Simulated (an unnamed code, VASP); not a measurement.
**Ga7FeAs8 in VASP and in the unnamed code**

INCAR

```
PREC = Accurate
ENCUT = 520
EDIFF = 1E-6
ISMEAR = 0
SIGMA = 0.05
LREAL = Auto
LASPH = T
NELM = 150
ALGO = Normal
ISIF = 2
LWAVE = F
LCHARG = T
ISPIN = 2
MAGMOM = 3.67 0.01 0.01 0.01 0.01 0.01 0.01 0 0.01 0.01 0.01 -0.01 0.01 -0.01 -0.01 -0.01
LORBIT = 11
LMAXMIX = 4
LDAU = T
LDAUTYPE = 2
LDAUL = 2 -1 -1
LDAUU = 4 0 0
LDAUJ = 0 0 0
LDAUPRINT = 1
GGA = PS
LELF = T
LVHAR = T
NBANDS = 88
```

Contents of KPOINTS:

```
regular mesh
0
Gamma
  3 3 3
```

Contents of POSCAR:

```
Ga7FeAs8
1.0
    0.0000000000      5.6537000000      5.6537000000
    5.6537000000      0.0000000000      5.6537000000
    5.6537000000      5.6537000000      0.0000000000
Fe Ga As
1 7 8
Direct
    0.0000000000      1.0000000000      0.0000000000
    0.0006835677      0.0006835677      0.4993164323
    0.0006835677      0.4993164323      0.0006835677
    0.0006835677      0.4993164323      0.4993164323
    0.4993164323      0.0006835677      0.0006835677
    0.4993164323      0.0006835677      0.4993164323
    0.4993164323      0.4993164323      0.0006835677
    0.5000000000      0.5000000000      0.5000000000
    0.1242158626      0.1242158626      0.1242158626
    0.1242158626      0.1242158626      0.6273524122
    0.1242158626      0.6273524122      0.1242158626
    0.1246499955      0.6251166682      0.6251166682
    0.6273524122      0.1242158626      0.1242158626
    0.6251166682      0.1246499955      0.6251166682
    0.6251166682      0.6251166682      0.1246499955
    0.6251166682      0.6251166682      0.6251166682
```

Input for the unnamed code:

```yaml
crystal:
  lattice:
    - [0.0, 5.6537, 5.6537]
    - [5.6537, 0.0, 5.6537]
    - [5.6537, 5.6537, 0.0]
  atoms:
    - { symbol: Fe, position: [0.0, 1.0, 0.0], spin: 3.0 }
    - { symbol: Ga, position: [0.0006835677, 0.0006835677, 0.4993164323] }
    - { symbol: Ga, position: [0.0006835677, 0.4993164323, 0.0006835677] }
    - { symbol: Ga, position: [0.0006835677, 0.4993164323, 0.4993164323] }
    - { symbol: Ga, position: [0.4993164323, 0.0006835677, 0.0006835677] }
    - { symbol: Ga, position: [0.4993164323, 0.0006835677, 0.4993164323] }
    - { symbol: Ga, position: [0.4993164323, 0.4993164323, 0.0006835677] }
    - { symbol: Ga, position: [0.5, 0.5, 0.5] }
    - { symbol: As, position: [0.1242158626, 0.1242158626, 0.1242158626] }
    - { symbol: As, position: [0.1242158626, 0.1242158626, 0.6273524122] }
    - { symbol: As, position: [0.1242158626, 0.6273524122, 0.1242158626] }
    - { symbol: As, position: [0.1246499955, 0.6251166682, 0.6251166682] }
    - { symbol: As, position: [0.6273524122, 0.1242158626, 0.1242158626] }
    - { symbol: As, position: [0.6251166682, 0.1246499955, 0.6251166682] }
    - { symbol: As, position: [0.6251166682, 0.6251166682, 0.1246499955] }
    - { symbol: As, position: [0.6251166682, 0.6251166682, 0.6251166682] }
basis:
  ecutwfc: 420
  ecutrho_ratio: 4
kpoints:
  mp_grid: { grid: [3, 3, 3] }
hamiltonian:
  xc: pbesol
  hubbard:
    sites:
      - { site: 0, l: d, u_eff: 4.0, starting_ns: [{ spin: up, occupation_matrix: s0up }, { spin: down, occupation_matrix: s0down }] }
    occupation_matrices:
      s0up:
        matrix:
          - [0.02, 0.0, 0.0, 0.0, 0.0]
          - [0.0, 0.97, 0.0, 0.0, 0.0]
          - [0.0, 0.0, 0.97, 0.0, 0.0]
          - [0.0, 0.0, 0.0, 0.97, 0.0]
          - [0.0, 0.0, 0.0, 0.0, 0.97]
      s0down:
        matrix:
          - [0.02, 0.0, 0.0, 0.0, 0.0]
          - [0.0, 0.02, 0.0, 0.0, 0.0]
          - [0.0, 0.0, 0.02, 0.0, 0.0]
          - [0.0, 0.0, 0.0, 0.02, 0.0]
          - [0.0, 0.0, 0.0, 0.0, 0.97]
    ns_hold: { iters: 5 }
scf:
  occupations: { method: gaussian, width: 0.05 }
  lower_state_search: "off"
  max_iter: 150
output:
  forces: true
  stress: true
  eigenvalues: true
  populations: true
  hubbard: { sites: [{ site: 0, l: d }] }
magnetization:
  spin_polarized: true
```

Alike in both runs: task single point; functional PBEsol; k mesh 3 × 3 × 3; occupations gaussian, width 0.05 eV; collinear spin; Hubbard terms Fe d U = 4.0 eV.

```csv
,VASP,unnamed code
version,VASP 6.6.1,unnamed code
potentials or method,"VASP PAW PBE potentials, release 64 (Fe, Ga_d, As)","scalar-relativistic, plane waves, PAW"
plane-wave cutoff (eV),520,420
valence electrons in the cell,139,227
```

The unnamed code gave:

* gap on the k mesh at the Fermi level (eV): none
* pressure (GPa): 0.2
* rms of the force components (eV/Å): 0.032
* net moment per atom (μB): 0.24
* size of the moment on the site where the two differ most (μB): 3.33

Q: Estimate VASP's values.

A: gap on the k mesh at the Fermi level (eV): none; pressure (GPa): 0.3; rms of the force components (eV/Å): 0.017; net moment per atom (μB): 0.30; size of the moment on the site where the two differ most (μB): 3.73.

VASP's potentials were made for PBE, not for PBEsol. Site moments also hang on the region over which each program counts them. The programs project onto different local orbitals, so the same U acts differently, and such runs can settle in different states. Atom by atom the forces differ by 0.043 eV/Å (rms over components). A gap of «none» marks a metal or a gap that the smearing closes. VASP's potentials hold 139 valence electrons a cell and the unnamed code's 227, so a difference there can come from the potentials and not from the codes. The unnamed code's warnings: filled band counts differ across k points, specified occupation not kept, symmetry narrowed by occupation matrices.

Time and hardware:

- unnamed code: 49 s of wall time on 4 threads of an AMD EPYC 7R43 (Zen 3), started by `dft run input.yaml --threads 4 --pin off --max-ram 8192MiB --backend cpu --events-out ev --progress --plain --runs-dir out`.

Each time is that of a single run on a host shared with other jobs, which can slow it. A run may also have computed things that aren't shown. The unnamed code was a development build.
